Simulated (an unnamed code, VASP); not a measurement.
CrPtC4N4: VASP beside the unnamed code

```
Cr Pt C N
1.0
     5.76493    0.00000    0.00000
     0.00000    5.76493    0.00000
     0.00000    0.00000    5.76493
Cr Pt C N
1 1 4 4
Cartesian
  2.8825 2.8825 2.8825
  0.0000 0.0000 0.0000
  1.1318 1.1318 1.1318
  1.1318 4.6331 4.6331
  4.6331 1.1318 4.6331
  4.6331 4.6331 1.1318
  1.8223 1.8223 1.8223
  1.8223 3.9427 3.9427
  3.9427 1.8223 3.9427
  3.9427 3.9427 1.8223
```

Alike in both runs: functional PBE; k mesh 4 × 4 × 4; occupations gaussian, width 0.1 eV; collinear spin.

The unnamed code relaxed the structure, and its values are those at the end. VASP's run is a single point on that final structure, the one shown.

```csv
,VASP,unnamed code
version,VASP 6.6.1,unnamed code
potentials or method,"VASP PAW PBE potentials, release 64 (Cr_sv, Pt_sv_GW, C, N)","scalar-relativistic, plane waves, PAW"
plane-wave cutoff (eV),700,420
valence electrons in the cell,68,68
```

```csv
,VASP,unnamed code,unnamed code less VASP
gap on the k mesh at the Fermi level (eV),0.28,0.28,-0.002
least direct gap on the mesh (eV),0.41,0.40,-0.006
pressure (GPa),-0.1,-0.1,-0.01
rms of the force components (eV/Å),0.150,0.019,-0.1316
net moment per atom (μB),0.20,0.20,0.000
size of the moment on the site where the two differ most (μB),1.64,1.42,-0.212
```

Site moments also hang on the region over which each program counts them. One of these differences is far larger than is usual between the two programs; its cause wasn't traced.

Neither program's run includes spin-orbit coupling. Noted on VASP's run: the standard files for N, O and F lose accuracy on very short bonds.

Time and hardware:

- unnamed code: 186 s of wall time on 1 thread of an AMD EPYC 7R13 (Zen 3), started by `dft run input.yaml --threads 1 --pin off --max-ram 2560MiB --backend cpu --events-out ev --progress --plain --runs-dir out`.

Each time is that of a single run on a shared host, so it is rough. The unnamed code's time covers its whole relaxation, of 8 steps. The unnamed code was a development build.
